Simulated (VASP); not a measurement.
# LiMg (Pmma) in VASP: a series of runs

LiMg is run at these levels: LDA; tasks: single point, relaxation of volume and atoms at fixed shape.

All numbers are computed with VASP 6.6.1; they aren't measurements. Logs are shortened: lines on timing, memory, paths and dates and some standing lists are left out, and cuts for length are marked.

## 1. The cell of the first run

The structure is orthorhombic, space group Pmma (No. 51). The conventional cell has a = 4.803 Å, b = 3.265 Å, c = 4.823 Å, α = 90.00°, β = 90.00°, γ = 90.00°. Within 3.8 Å of Li (site symmetry mm2) lie 8 Mg at 2.90 to 2.92 Å and 6 Li at 3.27 to 3.41 Å. Within 3.8 Å of Mg (site symmetry mm2) lie 8 Li at 2.90 to 2.92 Å and 6 Mg at 3.27 to 3.41 Å.

## 2. Single point, LDA

INCAR

```
SYSTEM = LiMg
  PREC = Accurate
  ENCUT = 520
  EDIFF = 1E-7
  ISMEAR = 1
  SIGMA = 0.05
  LREAL = .False.
  LASPH = .True.
  NELM = 100
  ALGO = Normal
  ISIF = 2
  LWAVE = .False.
  LCHARG = .False.
  GGA = CA
  NBANDS = 13
```

KPOINTS

```
regular mesh
0
Gamma
  8 12 8
  0 0 0
```

POSCAR

```
LiMg
1.0
    4.8025553249      0.0000000000      0.0000000000
    0.0000000000      3.2654091492      0.0000000000
    0.0000000000      0.0000000000      4.8234113266
Li Mg
2 2
Direct
    0.7500000000      0.0000000000      0.2513941099
    0.2500000000      0.0000000000      0.7486058901
    0.2500000000      0.5000000000      0.2496867239
    0.7500000000      0.5000000000      0.7503132761
```

Potentials or basis: VASP PAW LDA potentials, release 64 (Li_sv, Mg).

The run is started by

```
cat potpaw_LDA.64/Li_sv/POTCAR potpaw_LDA.64/Mg/POTCAR > POTCAR
mpirun -np 1 vasp_std > vasp.out
```

OUTCAR:

```text
SYSTEM = LiMg
   PREC = Accurate
   ENCUT = 520
   EDIFF = 1E-7
   ISMEAR = 1
   LREAL = .False.
   LASPH = .True.
   NELM = 100
   ISIF = 2
   GGA = CA

 ion  position               nearest neighbor table
   1  0.750  0.000  0.251-   3 2.90   3 2.90   3 2.90   3 2.90   4 2.91   4 2.91   4 2.92   4 2.92

   2  0.250  0.000  0.749-   4 2.90   4 2.90   4 2.90   4 2.90   3 2.91   3 2.91   3 2.92   3 2.92

   3  0.250  0.500  0.250-   1 2.90   1 2.90   1 2.90   1 2.90   2 2.91   2 2.91   2 2.92   2 2.92
                             4 3.40   4 3.40   4 3.41   4 3.41
   4  0.750  0.500  0.750-   2 2.90   2 2.90   2 2.90   2 2.90   1 2.91   1 2.91   1 2.92   1 2.92
                             3 3.40   3 3.40   3 3.41   3 3.41

  LATTYP: Found a simple orthorhombic cell.
 ALAT       =     3.2654091492
 B/A-ratio  =     1.4707361637
 C/A-ratio  =     1.4771231127

  Lattice vectors:

 A1 = (   0.0000000000,  -3.2654091492,   0.0000000000)
 A2 = (   4.8025553249,   0.0000000000,   0.0000000000)
 A3 = (   0.0000000000,   0.0000000000,   4.8234113266)

Analysis of symmetry for initial positions (statically):
=====================================================================
 Subroutine PRICEL returns:
 Original cell was already a primitive cell.

 Routine SETGRP: Setting up the symmetry group for a
 simple orthorhombic supercell.

 Subroutine GETGRP returns: Found  8 space group operations
 (whereof  4 operations were pure point group operations)
 out of a pool of  8 trial point group operations.

The static configuration has the point symmetry C_2h.
 The point group associated with its full space group is D_2h.

Analysis of symmetry for dynamics (positions and initial velocities):
=====================================================================
 Subroutine PRICEL returns:
 Original cell was already a primitive cell.

 Routine SETGRP: Setting up the symmetry group for a
 simple orthorhombic supercell.

 Subroutine GETGRP returns: Found  8 space group operations
 (whereof  4 operations were pure point group operations)
 out of a pool of  8 trial point group operations.

The dynamic configuration has the point symmetry C_2h.
 The point group associated with its full space group is D_2h.

 Subroutine INISYM returns: Found  8 space group operations
 (whereof  4 operations are pure point group operations),
 and found     1 'primitive' translations

----------------------------------------------------------------------------------------

                                     Primitive cell

  volume of cell :      75.6422

  direct lattice vectors                    reciprocal lattice vectors
     4.802555325  0.000000000  0.000000000     0.208222484  0.000000000  0.000000000
     0.000000000  3.265409149  0.000000000     0.000000000  0.306240338  0.000000000
     0.000000000  0.000000000  4.823411327     0.000000000  0.000000000  0.207322149

  length of vectors
     4.802555325  3.265409149  4.823411327     0.208222484  0.306240338  0.207322149

  position of ions in fractional coordinates (direct lattice)
     0.750000000  0.000000000  0.251394110
     0.250000000  0.000000000  0.748605890
     0.250000000  0.500000000  0.249686724
     0.750000000  0.500000000  0.750313276

  ion indices of the primitive-cell ions
   primitive index   ion index
                 1           1
                 2           2
                 3           3
                 4           4

----------------------------------------------------------------------------------------

 KPOINTS: regular mesh

Automatic generation of k-mesh.
 Grid dimensions read from file:
 generate k-points for:    8   12    8

 Generating k-lattice:

  Cartesian coordinates                     Fractional coordinates (reciprocal lattice)
     0.026027811  0.000000000  0.000000000     0.125000000  0.000000000  0.000000000
     0.000000000  0.025520028  0.000000000     0.000000000  0.083333333  0.000000000
     0.000000000  0.000000000  0.025915269     0.000000000  0.000000000  0.125000000

  Length of vectors
     0.026027811  0.025520028  0.025915269

  Shift w.r.t. Gamma in fractional coordinates (k-lattice)
     0.000000000  0.000000000  0.000000000

 Subroutine IBZKPT returns following result:
 ===========================================

 Found    175 irreducible k-points:

 Following reciprocal coordinates:
            Coordinates               Weight
  0.000000  0.000000  0.000000      1.000000
  0.125000  0.000000  0.000000      2.000000
  0.250000  0.000000  0.000000      2.000000
  0.375000  0.000000  0.000000      2.000000
  0.500000  0.000000  0.000000      1.000000
  0.000000  0.083333  0.000000      2.000000
[... 16 lines left out ...]
  0.250000  0.333333  0.000000      4.000000
  0.375000  0.333333  0.000000      4.000000
 [... further k-points ...]
   k-points           NKPTS =    175   k-points in BZ     NKDIM =    175   number of bands    NBANDS=     13
   number of dos      NEDOS =    301   number of ions     NIONS =      4
   total plane-waves  NPLWV =  31104
   dimension x,y,z NGX =    36 NGY =   24 NGZ =   36
   dimension x,y,z NGXF=    72 NGYF=   48 NGZF=   72
   ions per type =               2   2
   NGX,Y,Z   is equivalent  to a cutoff of  12.46, 12.22, 12.41 a.u.
   NGXF,Y,Z  is equivalent  to a cutoff of  24.92, 24.44, 24.82 a.u.
 SYSTEM =  LiMg
   PREC   = accura    normal or accurate (medium, high low for compatibility)
   ISTART =      0    job   : 0-new  1-cont  2-samecut
   ICHARG =      2    charge: 1-file 2-atom 10-const
   ISPIN  =      1    spin polarized calculation?
   LNONCOLLINEAR =      F non collinear calculations
   LSORBIT =      F    spin-orbit coupling
   LASPH  =      T    aspherical Exc in radial PAW
   ENCUT  =  520.0 eV  38.22 Ry    6.18 a.u.   8.93  6.07  8.97*2*pi/ulx,y,z
   NELM   =    100;   NELMIN=  2; NELMDL= -5     # of ELM steps
   EDIFF  = 0.1E-06   stopping-criterion for ELM
   LREAL  =      F    real-space projection
   EDIFFG = 0.1E-05   stopping-criterion for IOM
   NSW    =      0    number of steps for IOM
   IBRION =     -1    ionic relax: 0-MD 1-quasi-New 2-CG
   NFREE  =      0    steps in history (QN), initial steepest desc. (CG)
   ISIF   =      2    stress and relaxation
   ISYM   =      2    0-nonsym 1-usesym 2-fastsym
   POTIM  = 0.5000    time-step for ionic-motion
   TEBEG  =    0.0;   TEEND  =   0.0 temperature during run
   PSTRESS=    0.0 pullay stress
   NELECT =      10.0000    total number of electrons
   NUPDOWN=      -1.0000    fix difference up-down
   EMIN   =  10.00;   EMAX   =-10.00  energy-range for DOS
   EFERMI =   0.00;   METHOD = LEGACY
   ISMEAR =     1;   SIGMA  =   0.05  broadening in eV -4-tet -1-fermi 0-gaus
   EFERMI_NEDOS =   21; number of points for ismear=-14 and -15
   IALGO  =     38    algorithm
   IMIX   =      4    mixing-type and parameters
     AMIX     =   0.40;   BMIX     =  1.00
     AMIX_MAG =   1.60;   BMIX_MAG =  1.00
  volume/ion in A,a.u.               =      18.91       127.61
  Fermi-wavevector in a.u.,A,eV,Ry     =   0.833976  1.575986  9.463063  0.695515
  Thomas-Fermi vector in A             =   1.947290
   LORBIT       =      0    0 simple, 1 ext, 2 COOP (PROOUT), +10 PAW based schemes
   GGA     = CA    functional components
   LHFCALC =     F    Hartree Fock is set to
   AEXX    =    0.0000 exact exchange contribution
   IVDW    =     0    specifies the selected vdW correction
   LEPSILON=     F    determine dielectric tensor
   LRPA    =     F    only Hartree local field effects (RPA)
 non-spin polarized calculation
 Methfessel and Paxton  Order N= 1 SIGMA  =   0.05
  energy-cutoff  :      520.00
  volume of cell :       75.64
 maximum number of plane-waves:      2068
 NGX is ok and might be reduce to    36

 number of electron      10.0000000 magnetization

 number of electron       9.9999991 magnetization

 Free energy of the ion-electron system (eV)
  ---------------------------------------------------
  ext. energy  EPLUGINS =         0.00000000
  ---------------------------------------------------
  free energy    TOTEN  =        -8.03764140 eV

  energy without entropy =       -8.03722696  energy(sigma->0) =       -8.03750325

 E-fermi :   1.9803     XC(G=0):  -8.4057

 val. band max:        1.9787042759   @ k =   0.2500   0.4167   0.2500
 cond. band min:       1.9944393290   @ k =   0.0000   0.1667   0.2500
 fundamental gap:      0.0157350530
 Fermi energy:         1.9802620113

 k-point     1 :       0.0000    0.0000    0.0000
  band No.  band energies     occupation
      1     -43.1633      2.00000
      2     -43.1589      2.00000
      3      -3.7324      2.00000
      4       1.2105      2.00000
      5       1.2497      2.00000
      6       2.1000     -0.00365
      7       4.1812      0.00000
      8       6.8541      0.00000
      9       6.8837      0.00000
     10       7.8262      0.00000
     11       7.9089      0.00000
     12       8.2811      0.00000
     13      12.5972      0.00000

 k-point     2 :       0.1250    0.0000    0.0000
  band No.  band energies     occupation
      1     -43.1631      2.00000
      2     -43.1591      2.00000
      3      -3.6451      2.00000
      4       0.4242      2.00000
      5       1.3059      2.00000
      6       2.7877     -0.00000
      7       4.5655      0.00000
      8       5.8468      0.00000
      9       6.3878      0.00000
     10       7.9980      0.00000
     11       8.8242      0.00000
     12       9.0509      0.00000
     13      12.0575      0.00000
[... 321 lines left out ...]
 k-point    23 :       0.2500    0.3333    0.0000
  band No.  band energies     occupation
      1     -43.1600      2.00000
      2     -43.1570      2.00000
      3      -2.0417      2.00000
      4       0.7694      2.00000
      5       2.1427     -0.00004
      6       3.0593      0.00000
      7       3.7477      0.00000
      8       6.0009      0.00000
      9       6.0937      0.00000
     10       6.6167      0.00000
     11       7.5054      0.00000
     12       7.5544      0.00000
     13      10.0108      0.00000

 k-point    24 :       0.3750    0.3333    0.0000
  band No.  band energies     occupation
      1     -43.1593      2.00000
      2     -43.1577      2.00000
      3      -1.5935      2.00000
      4      -0.1803      2.00000
      5       2.4689     -0.00000
      6       3.3701      0.00000
      7       3.5365      0.00000
      8       5.0577      0.00000
      9       6.1536      0.00000
     10       6.9914      0.00000
     11       7.9759      0.00000
     12       8.0253      0.00000
     13       9.4419      0.00000

 [... further k-points ...]
[... 5 lines left out ...]
  --------------------------------------------------------------------------------------
  -------------------------------------------------------------------------------------
  Total       -0.1905277      0.2140450     -0.3368882      0.0000000      0.0000000      0.0000000
  in kB       -4.0355648      4.5336851     -7.1356267      0.0000000      0.0000000      0.0000000
  external PRESSURE =      -2.2125022 kB  Pullay stress =       0.0000000 kB

 VOLUME and BASIS-vectors are now :
 -----------------------------------------------------------------------------
  energy-cutoff  :      520.00
  volume of cell :       75.64
      direct lattice vectors                 reciprocal lattice vectors
     4.802555325  0.000000000  0.000000000     0.208222484  0.000000000  0.000000000
     0.000000000  3.265409149  0.000000000     0.000000000  0.306240338  0.000000000
     0.000000000  0.000000000  4.823411327     0.000000000  0.000000000  0.207322149

 POSITION                                       TOTAL-FORCE (eV/Angst)
 -----------------------------------------------------------------------------------
      3.60192      0.00000      1.21258        -0.000000     -0.000000     -0.011929
      1.20064      0.00000      3.61083         0.000000     -0.000000      0.011929
      1.20064      1.63270      1.20434         0.000000      0.000000     -0.009738
      3.60192      1.63270      3.61907         0.000000     -0.000000      0.009738
 -----------------------------------------------------------------------------------
    total drift:                                0.000000      0.000000     -0.000000

  FREE ENERGIE OF THE ION-ELECTRON SYSTEM (eV)
  ---------------------------------------------------
  free  energy   TOTEN  =        -8.0376414038 eV

  energy  without entropy=       -8.0372269572  energy(sigma->0) =       -8.03750325
```

Wall time 2.4 min (1 thread of Intel Xeon 8259CL, shared host); peak memory 0.27 GiB.

Results:

```yaml
Free_energy: -8.0376 eV
Largest_force: 0.012 eV/Å
Band_gap_on_the_k_mesh: zero (bands 5 and 6 overlap by 4.34 eV)
```

Forces on the atoms (eV/Å):
```
Li   0.000  0.000 -0.012
Li   0.000  0.000  0.012
Mg   0.000  0.000 -0.010
Mg   0.000  0.000  0.010
```

Levels at points of the mesh, in eV from the Fermi level:
```csv
k point,band 1,band 2,band 3,band 4,band 5,band 6,band 7,band 8,band 9,band 10
"(0.00, 0.00, 0.00)",-45.14,-45.14,-5.71,-0.77,-0.73,0.12,2.20,4.87,4.90,5.85
"(0.50, 0.00, 0.00)",-45.14,-45.14,-4.32,-4.32,0.76,0.76,2.37,2.37,7.35,7.35
"(0.00, 0.50, 0.00)",-45.14,-45.14,-3.24,-1.88,2.30,2.32,2.36,2.60,2.78,2.82
"(0.50, 0.50, 0.00)",-45.14,-45.14,-1.65,-1.65,-0.82,-0.82,3.89,3.89,4.25,4.25
"(0.00, 0.00, 0.50)",-45.14,-45.14,-4.33,-4.33,0.77,0.79,2.41,2.42,7.29,7.33
"(0.50, 0.00, 0.50)",-45.14,-45.14,-3.54,-3.54,-2.05,-2.05,7.25,7.25,8.21,8.21
"(0.00, 0.50, 0.50)",-45.14,-45.14,-1.67,-1.65,-0.83,-0.82,3.90,3.92,4.27,4.28
"(0.50, 0.50, 0.50)",-45.14,-45.14,-0.57,-0.57,-0.51,-0.51,0.51,0.51,2.37,2.37
```

Caveat: the cutoff is under 1.25 times the usual one of these potentials, so pressure, stress and relaxed cells hold a basis-set (Pulay) error.

(Part 1 of 2 ends here.)
